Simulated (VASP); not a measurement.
# InAs in VASP: a series of runs

InAs is run at these levels: PBE+D3(BJ); tasks: single point.

Everything below comes from runs of VASP 6.6.1. Logs are shortened: lines on timing, memory, paths and dates and some standing lists are left out, and cuts for length are marked.

### Step 1. The cell of the first run

The cell holds a slab with vacuum, 4 atoms: a = 4.335 Å, b = 4.335 Å, c = 18.839 Å, α = 90.00°, β = 90.00°, γ = 120.00°.

### Step 2. Single point, PBE+D3(BJ) (layers slid over each other)

The input, INCAR:

```
SYSTEM = InAs
PREC     = Accurate       ! precision mode
ENCUT    = 400            ! plane-wave cutoff, eV
EDIFF    = 1E-6           ! SCF threshold, eV
ISMEAR   = 0              ! smearing method
SIGMA    = 0.05           ! smearing width, eV
LREAL    = .FALSE.        ! projectors in reciprocal space
LASPH    = .TRUE.         ! aspherical terms in the spheres
NELM     = 120            ! most SCF steps
ALGO     = Normal         ! electronic algorithm
ISIF     = 2              ! what is computed and relaxed
LWAVE    = .FALSE.        ! write WAVECAR
LCHARG   = .TRUE.         ! write CHGCAR
LDIPOL   = .TRUE.       
IDIPOL   = 3            
DIPOL    = 0.5 0.5 0.373
GGA      = PE             ! functional
IVDW     = 12             ! dispersion correction
LELF     = .TRUE.         ! ELF
LVHAR    = .TRUE.       
LVACPOTAV= .TRUE.       
NBANDS   = 26             ! bands
GGA_COMPAT= .FALSE.      
NELMDL   = -8
```

The input, KPOINTS:

```
Automatic mesh
0
G
  6 6 1
  0 0 0
```

The input, POSCAR:

```
InAs
1.0
    4.3353559979      0.0000000000      0.0000000000
   -2.1676779990      3.7545284287      0.0000000000
    0.0000000000      0.0000000000     18.8390615430
In As
2 2
Direct
    0.3333333333      0.6666666667      0.2744048986
    0.8888888889      0.1111111111      0.5068756488
    0.6666666667      0.3333333333      0.2388654015
    1.2222222222     -0.2222222222      0.4713361518
```

Potentials or basis: VASP PAW PBE potentials, release 64 (In_d, As).

Run with:

```sh
cat potpaw_PBE.64/In_d/POTCAR potpaw_PBE.64/As/POTCAR > POTCAR
mpirun -np 1 vasp_std > vasp.out
```

OUTCAR:

```text
SYSTEM = InAs
   PREC = Accurate
   ENCUT = 400
   EDIFF = 1E-6
   ISMEAR = 0
   LREAL = .FALSE.
   LASPH = .TRUE.
   NELM = 120
   ISIF = 2
   GGA = PE
   IVDW = 12
   NELMDL = -8
 IVDW          = 12

 ion  position               nearest neighbor table
   1  0.333  0.667  0.274-   3 2.59   3 2.59   3 2.59
   2  0.889  0.111  0.507-   4 2.59   4 2.59   4 2.59
   3  0.667  0.333  0.239-   1 2.59   1 2.59   1 2.59
   4  0.222  0.778  0.471-   2 2.59   2 2.59   2 2.59

  LATTYP: Found a hexagonal cell.
 ALAT       =     4.3353559979
 C/A-ratio  =     4.3454474216

  Lattice vectors:

 A1 = (   4.3353559979,   0.0000000000,   0.0000000000)
 A2 = (  -2.1676779990,   3.7545284287,   0.0000000000)
 A3 = (   0.0000000000,   0.0000000000,  18.8390615430)

Analysis of symmetry for initial positions (statically):
=====================================================================
 Subroutine PRICEL returns:
 Original cell was already a primitive cell.

 Routine SETGRP: Setting up the symmetry group for a
 hexagonal supercell.

 Subroutine GETGRP returns: Found  2 space group operations
 (whereof  2 operations were pure point group operations)
 out of a pool of 24 trial point group operations.

The static configuration has the point symmetry C_1h.

Analysis of symmetry for dynamics (positions and initial velocities):
=====================================================================
 Subroutine PRICEL returns:
 Original cell was already a primitive cell.

 Routine SETGRP: Setting up the symmetry group for a
 hexagonal supercell.

 Subroutine GETGRP returns: Found  2 space group operations
 (whereof  2 operations were pure point group operations)
 out of a pool of 24 trial point group operations.

The dynamic configuration has the point symmetry C_1h.

 Subroutine INISYM returns: Found  2 space group operations
 (whereof  2 operations are pure point group operations),
 and found     1 'primitive' translations

----------------------------------------------------------------------------------------

                                     Primitive cell

  volume of cell :     306.6475

  direct lattice vectors                    reciprocal lattice vectors
     4.335355998  0.000000000  0.000000000     0.230661565  0.133172517  0.000000000
    -2.167677999  3.754528429  0.000000000     0.000000000  0.266345033  0.000000000
     0.000000000  0.000000000 18.839061543     0.000000000  0.000000000  0.053081200

  length of vectors
     4.335355998  4.335355998 18.839061543     0.266345033  0.266345033  0.053081200

  position of ions in fractional coordinates (direct lattice)
     0.333333333  0.666666667  0.274404899
     0.888888889  0.111111111  0.506875649
     0.666666667  0.333333333  0.238865402
     0.222222222  0.777777778  0.471336152

  ion indices of the primitive-cell ions
   primitive index   ion index
                 1           1
                 2           2
                 3           3
                 4           4

----------------------------------------------------------------------------------------

 KPOINTS: Automatic mesh

Automatic generation of k-mesh.
 Grid dimensions read from file:
 generate k-points for:    6    6    1

 Generating k-lattice:

  Cartesian coordinates                     Fractional coordinates (reciprocal lattice)
     0.038443594  0.022195419  0.000000000     0.166666667 -0.000000000  0.000000000
     0.000000000  0.044390839  0.000000000     0.000000000  0.166666667  0.000000000
     0.000000000  0.000000000  0.053081200     0.000000000  0.000000000  1.000000000

  Length of vectors
     0.044390839  0.044390839  0.053081200

  Shift w.r.t. Gamma in fractional coordinates (k-lattice)
     0.000000000  0.000000000  0.000000000

 Subroutine IBZKPT returns following result:
 ===========================================

 Found     13 irreducible k-points:

 Following reciprocal coordinates:
            Coordinates               Weight
  0.000000  0.000000  0.000000      1.000000
  0.166667  0.000000  0.000000      4.000000
 -0.166667  0.166667  0.000000      2.000000
  0.333333  0.000000  0.000000      4.000000
 -0.333333  0.333333  0.000000      2.000000
  0.500000  0.000000  0.000000      2.000000
  0.500000  0.500000  0.000000      1.000000
  0.166667  0.166667  0.000000      2.000000
 -0.166667  0.333333  0.000000      4.000000
  0.333333  0.166667  0.000000      4.000000
 -0.166667  0.500000  0.000000      4.000000
  0.500000  0.333333  0.000000      4.000000
  0.333333  0.333333  0.000000      2.000000
   k-points           NKPTS =     13   k-points in BZ     NKDIM =     13   number of bands    NBANDS=     26
   number of dos      NEDOS =    301   number of ions     NIONS =      4
   total plane-waves  NPLWV =  98784
   dimension x,y,z NGX =    28 NGY =   28 NGZ =  126
   dimension x,y,z NGXF=    56 NGYF=   56 NGZF=  252
   ions per type =               2   2
   NGX,Y,Z   is equivalent  to a cutoff of  10.74, 10.74, 11.12 a.u.
   NGXF,Y,Z  is equivalent  to a cutoff of  21.47, 21.47, 22.24 a.u.
 SYSTEM =  InAs
   PREC   = accura    normal or accurate (medium, high low for compatibility)
   ISTART =      0    job   : 0-new  1-cont  2-samecut
   ICHARG =      2    charge: 1-file 2-atom 10-const
   ISPIN  =      1    spin polarized calculation?
   LNONCOLLINEAR =      F non collinear calculations
   LSORBIT =      F    spin-orbit coupling
   LASPH  =      T    aspherical Exc in radial PAW
   ENCUT  =  400.0 eV  29.40 Ry    5.42 a.u.   7.07  7.07 30.72*2*pi/ulx,y,z
   NELM   =    120;   NELMIN=  2; NELMDL= -8     # of ELM steps
   EDIFF  = 0.1E-05   stopping-criterion for ELM
   LREAL  =      F    real-space projection
   EDIFFG = 0.1E-04   stopping-criterion for IOM
   NSW    =      0    number of steps for IOM
   IBRION =     -1    ionic relax: 0-MD 1-quasi-New 2-CG
   NFREE  =      0    steps in history (QN), initial steepest desc. (CG)
   ISIF   =      2    stress and relaxation
   ISYM   =      2    0-nonsym 1-usesym 2-fastsym
   POTIM  = 0.5000    time-step for ionic-motion
   TEBEG  =    0.0;   TEEND  =   0.0 temperature during run
   PSTRESS=    0.0 pullay stress
   NELECT =      36.0000    total number of electrons
   NUPDOWN=      -1.0000    fix difference up-down
   EMIN   =  10.00;   EMAX   =-10.00  energy-range for DOS
   EFERMI =   0.00;   METHOD = LEGACY
   ISMEAR =     0;   SIGMA  =   0.05  broadening in eV -4-tet -1-fermi 0-gaus
   EFERMI_NEDOS =   21; number of points for ismear=-14 and -15
   IALGO  =     38    algorithm
   IMIX   =      4    mixing-type and parameters
     AMIX     =   0.40;   BMIX     =  1.00
     AMIX_MAG =   1.60;   BMIX_MAG =  1.00
  volume/ion in A,a.u.               =      76.66       517.34
  Fermi-wavevector in a.u.,A,eV,Ry     =   0.801609  1.514821  8.742788  0.642577
  Thomas-Fermi vector in A             =   1.909128
   LORBIT       =      0    0 simple, 1 ext, 2 COOP (PROOUT), +10 PAW based schemes
   GGA     = PE    functional components
   LHFCALC =     F    Hartree Fock is set to
   AEXX    =    0.0000 exact exchange contribution
   IVDW    =    12    specifies the selected vdW correction
   LEPSILON=     F    determine dielectric tensor
   LRPA    =     F    only Hartree local field effects (RPA)
 non-spin polarized calculation
 Gauss-broadening in eV      SIGMA  =   0.05
  energy-cutoff  :      400.00
  volume of cell :      306.65
 maximum number of plane-waves:      5613
   NGX = 15   NGY = 15   NGZ = 61

 number of electron      35.9999997 magnetization

 dipolmoment           0.000000      0.000000     -0.167803 electrons x Angstroem

 Free energy of the ion-electron system (eV)
  ---------------------------------------------------
  ext. energy  EPLUGINS =         0.00000000
  ---------------------------------------------------
  free energy    TOTEN  =       -13.90718625 eV

  energy without entropy =      -13.90575402  energy(sigma->0) =      -13.90647014

 E-fermi :  -1.2732     XC(G=0):  -4.1579

 val. band max:       -1.3129612121   @ k =   0.0000   0.0000   0.0000
 cond. band min:      -1.2483574744   @ k =   0.0000   0.0000   0.0000
 fundamental gap:      0.0646037377
 Fermi energy:        -1.2731832284

 k-point     1 :       0.0000    0.0000    0.0000
  band No.  band energies     occupation
      1     -16.2826      2.00000
      2     -16.1705      2.00000
      3     -16.1693      2.00000
      4     -16.0861      2.00000
      5     -16.0830      2.00000
      6     -15.3895      2.00000
[... 18 lines left out ...]
     25       3.0248      0.00000
     26       3.6612      0.00000

 k-point     2 :       0.1667    0.0000    0.0000
  band No.  band energies     occupation
      1     -16.2792      2.00000
      2     -16.1789      2.00000
      3     -16.1648      2.00000
      4     -16.0879      2.00000
      5     -16.0766      2.00000
      6     -15.3874      2.00000
[... 18 lines left out ...]
     25       3.5088      0.00000
     26       3.5915      0.00000

 k-point     3 :      -0.1667    0.1667    0.0000
  band No.  band energies     occupation
      1     -16.2785      2.00000
      2     -16.1786      2.00000
      3     -16.1654      2.00000
      4     -16.0903      2.00000
      5     -16.0746      2.00000
      6     -15.3871      2.00000
[... 18 lines left out ...]
     25       3.5612      0.00000
     26       3.6127      0.00000

 k-point     4 :       0.3333    0.0000    0.0000
  band No.  band energies     occupation
      1     -16.2847      2.00000
      2     -16.1845      2.00000
      3     -16.1588      2.00000
      4     -16.0953      2.00000
      5     -16.0557      2.00000
      6     -15.3959      2.00000
[... 18 lines left out ...]
     25       4.4157      0.00000
     26       4.8340      0.00000
[... 177 lines left out ...]
      1     -16.2843      2.00000
      2     -16.1844      2.00000
      3     -16.1601      2.00000
      4     -16.0964      2.00000
      5     -16.0499      2.00000
      6     -15.3968      2.00000
[... 18 lines left out ...]
     25       4.5165      0.00000
     26       4.7142      0.00000

 k-point    12 :       0.5000    0.3333    0.0000
  band No.  band energies     occupation
      1     -16.2829      2.00000
      2     -16.1852      2.00000
      3     -16.1601      2.00000
      4     -16.0980      2.00000
      5     -16.0490      2.00000
      6     -15.3961      2.00000
[... 18 lines left out ...]
     25       4.4368      0.00000
     26       4.8678      0.00000

 k-point    13 :       0.3333    0.3333    0.0000
  band No.  band energies     occupation
      1     -16.2798      2.00000
      2     -16.1848      2.00000
      3     -16.1624      2.00000
      4     -16.0949      2.00000
      5     -16.0519      2.00000
      6     -15.3931      2.00000
[... 18 lines left out ...]
     25       4.4495      0.00000
     26       4.7848      0.00000

------------------------ aborting loop because EDIFF is reached ----------------------------------------

 Edisp (eV)   -0.73472

 E8    (eV) :    -0.3499

  FORCE on cell =-STRESS in cart. coord.  units (eV):
  Direction    XX          YY          ZZ          XY          YZ          ZX
  --------------------------------------------------------------------------------------
  -------------------------------------------------------------------------------------
  Total       0.07753     0.17642    -0.99803     0.08563    -0.10658     0.18460
  in kB       0.40510     0.92174    -5.21451     0.44743    -0.55686     0.96451
  external pressure =       -1.30 kB  Pullay stress =        0.00 kB

 VOLUME and BASIS-vectors are now :
 -----------------------------------------------------------------------------
  energy-cutoff  :      400.00
  volume of cell :      306.65
      direct lattice vectors                 reciprocal lattice vectors
     4.335355998  0.000000000  0.000000000     0.230661565  0.133172517  0.000000000
    -2.167677999  3.754528429  0.000000000     0.000000000  0.266345033  0.000000000
     0.000000000  0.000000000 18.839061543     0.000000000  0.000000000  0.053081200

 POSITION                                       TOTAL-FORCE (eV/Angst)
 -----------------------------------------------------------------------------------
     -0.00000      2.50302      5.16953        -0.026340      0.015207      0.283741
      3.61280      0.41717      9.54906        -0.031182      0.018003     -0.061555
      2.16768      1.25151      4.50000        -0.024965      0.014413     -0.032991
     -0.72256      2.92019      8.87953         0.082487     -0.047624     -0.189195
 -----------------------------------------------------------------------------------
    total drift:                                0.000682     -0.000394      0.000283

  FREE ENERGIE OF THE ION-ELECTRON SYSTEM (eV)
  ---------------------------------------------------
  free  energy   TOTEN  =       -14.6419039416 eV

  energy  without entropy=      -14.6404717160  energy(sigma->0) =      -14.64118783

 vacuum level on the upper side and lower side of the slab         2.306         4.172
```

It took 3.3 min on 1 thread of Intel Xeon (Emerald Rapids), shared host; peak memory 0.34 GiB.

Results:

```
Free energy                : -14.6419 eV
Largest force              : 0.285 eV/Å
Band gap on the k mesh     : 0.06 eV
Dispersion energy per atom : -0.184 eV
```

Forces in eV/Å, atoms in the order of the input:
```
In  -0.026  0.015  0.284
In  -0.031  0.018 -0.062
As  -0.025  0.014 -0.033
As   0.082 -0.048 -0.189
```

Levels at points of the mesh, in eV from the valence-band top:
```tsv
k point	band 14	band 15	band 16	band 17	band 18	band 19	band 20	band 21	band 22	band 23
(0.00, 0.00, 0.00)	-2.15	-0.91	-0.91	-0.01	0.00	0.06	0.85	2.25	3.98	4.08
(0.50, 0.00, 0.00)	-5.03	-2.15	-1.52	-1.23	-0.53	0.76	1.74	1.98	2.91	4.89
(0.50, 0.50, 0.00)	-5.02	-2.15	-1.62	-1.24	-0.36	0.80	1.65	1.95	2.81	4.91
```

Caveat: the cell differs from its parent crystal (layers slid over each other); semilocal functionals underestimate gaps, and a narrow one can read as zero; spin-orbit coupling is left out, which moves the levels of the heavy elements.

### Step 3. Single point, PBE+D3(BJ) (layers slid over each other)

The input, INCAR:

```
SYSTEM = InAs
PREC = Accurate ; ENCUT = 400
EDIFF = 1E-6 ; ISMEAR = 0
SIGMA = 0.05 ; LREAL = .FALSE.
LASPH = .TRUE. ; NELM = 120
ALGO = Normal ; ISIF = 2
LWAVE = .FALSE. ; LCHARG = .FALSE.
LDIPOL = .TRUE. ; IDIPOL = 3
DIPOL = 0.5 0.5 0.366 ; GGA = PE
IVDW = 12 ; NBANDS = 26
GGA_COMPAT = .FALSE. ; NELMDL = -8
```

KPOINTS is that of step 2.

The input, POSCAR:

```
InAs
1.0
    4.3353559979      0.0000000000      0.0000000000
   -2.1676779990      3.7545284287      0.0000000000
    0.0000000000      0.0000000000     18.8390615430
In As
2 2
Direct
    0.3333333333      0.6666666667      0.2744048986
    0.1111111111      0.8888888889      0.4925437247
    0.6666666667      0.3333333333      0.2388654015
    0.4444444444      0.5555555556      0.4570042277
```

Potentials or basis: VASP PAW PBE potentials, release 64 (In_d, As).

Run with:

```sh
cat potpaw_PBE.64/In_d/POTCAR potpaw_PBE.64/As/POTCAR > POTCAR
mpirun -np 1 vasp_std > vasp.out
```

OUTCAR:

```text
SYSTEM = InAs
   PREC = Accurate
   ENCUT = 400
   EDIFF = 1E-6
   ISMEAR = 0
   LREAL = .FALSE.
   LASPH = .TRUE.
   NELM = 120
   ISIF = 2
   GGA = PE
   IVDW = 12
   NELMDL = -8
 IVDW          = 12

 ion  position               nearest neighbor table
   1  0.333  0.667  0.274-   3 2.59   3 2.59   3 2.59
   2  0.111  0.889  0.493-   4 2.59   4 2.59   4 2.59
   3  0.667  0.333  0.239-   1 2.59   1 2.59   1 2.59
   4  0.444  0.556  0.457-   2 2.59   2 2.59   2 2.59

  LATTYP: Found a hexagonal cell.
 ALAT       =     4.3353559979
 C/A-ratio  =     4.3454474216

  Lattice vectors:

 A1 = (   4.3353559979,   0.0000000000,   0.0000000000)
 A2 = (  -2.1676779990,   3.7545284287,   0.0000000000)
 A3 = (   0.0000000000,   0.0000000000,  18.8390615430)

Analysis of symmetry for initial positions (statically):
=====================================================================
 Subroutine PRICEL returns:
 Original cell was already a primitive cell.

 Routine SETGRP: Setting up the symmetry group for a
 hexagonal supercell.

 Subroutine GETGRP returns: Found  2 space group operations
[... 163 lines left out ...]
 fundamental gap:      0.0836299159
 Fermi energy:        -1.2476276964

 k-point     1 :       0.0000    0.0000    0.0000
  band No.  band energies     occupation
      1     -16.3071      2.00000
      2     -16.1980      2.00000
      3     -16.1936      2.00000
      4     -16.1149      2.00000
      5     -16.1066      2.00000
      6     -15.3649      2.00000
[... 366 lines left out ...]
     25       4.4673      0.00000
     26       4.9392      0.00000

------------------------ aborting loop because EDIFF is reached ----------------------------------------

 vacuum level on the upper side and lower side of the slab       (xc-potential included)        -0.927         0.760

 Edisp (eV)   -0.76764

 E8    (eV) :    -0.3671

  FORCE on cell =-STRESS in cart. coord.  units (eV):
  Direction    XX          YY          ZZ          XY          YZ          ZX
  --------------------------------------------------------------------------------------
  -------------------------------------------------------------------------------------
  Total       0.25162     0.21950    -0.95831    -0.02781     0.23066    -0.39951
  in kB       1.31467     1.14687    -5.00701    -0.14532     1.20514    -2.08737
  external pressure =       -0.85 kB  Pullay stress =        0.00 kB

 VOLUME and BASIS-vectors are now :
 -----------------------------------------------------------------------------
  energy-cutoff  :      400.00
  volume of cell :      306.65
      direct lattice vectors                 reciprocal lattice vectors
     4.335355998  0.000000000  0.000000000     0.230661565  0.133172517  0.000000000
    -2.167677999  3.754528429  0.000000000     0.000000000  0.266345033  0.000000000
     0.000000000  0.000000000 18.839061543     0.000000000  0.000000000  0.053081200

 POSITION                                       TOTAL-FORCE (eV/Angst)
 -----------------------------------------------------------------------------------
     -0.00000      2.50302      5.16953         0.031640     -0.018268      0.336194
     -1.44512      3.33736      9.27906         0.052447     -0.030280     -0.012419
      2.16768      1.25151      4.50000         0.079283     -0.045774     -0.060622
      0.72256      2.08585      8.60953        -0.163371      0.094322     -0.263152
 -----------------------------------------------------------------------------------
    total drift:                               -0.000039      0.000023     -0.001167

  FREE ENERGIE OF THE ION-ELECTRON SYSTEM (eV)
  ---------------------------------------------------
  free  energy   TOTEN  =       -14.7048130194 eV

  energy  without entropy=      -14.7036585001  energy(sigma->0) =      -14.70423576

 vacuum level on the upper side and lower side of the slab         2.299         4.108
```

Run time: 2.5 min. Hardware: 1 thread of Intel Xeon 8481C, shared host; peak memory 0.33 GiB.

Results:

- Free energy: -14.7048 eV
- Largest force: 0.338 eV/Å
- Band gap on the k mesh: 0.08 eV
- Dispersion energy per atom: -0.192 eV

Forces in eV/Å, atoms in the order of the input:
```
In   0.032 -0.018  0.336
In   0.052 -0.030 -0.012
As   0.079 -0.046 -0.061
As  -0.163  0.094 -0.263
```

Levels at points of the mesh, in eV from the valence-band top:
```csv
k point,band 15,band 16,band 17,band 18,band 19,band 20,band 21,band 22
"(0.00, 0.00, 0.00)",-0.98,-0.98,0.00,0.00,0.08,0.86,2.22,4.00
"(0.50, 0.00, 0.00)",-2.22,-1.76,-1.23,-0.41,0.85,1.55,2.06,2.90
"(0.50, 0.50, 0.00)",-2.22,-1.59,-1.23,-0.60,0.63,1.71,2.14,3.04
```

Caveat: the cell differs from its parent crystal (layers slid over each other); semilocal functionals underestimate gaps, and a narrow one can read as zero; spin-orbit coupling is left out, which moves the levels of the heavy elements.

(Continued in part 2 of 2.)
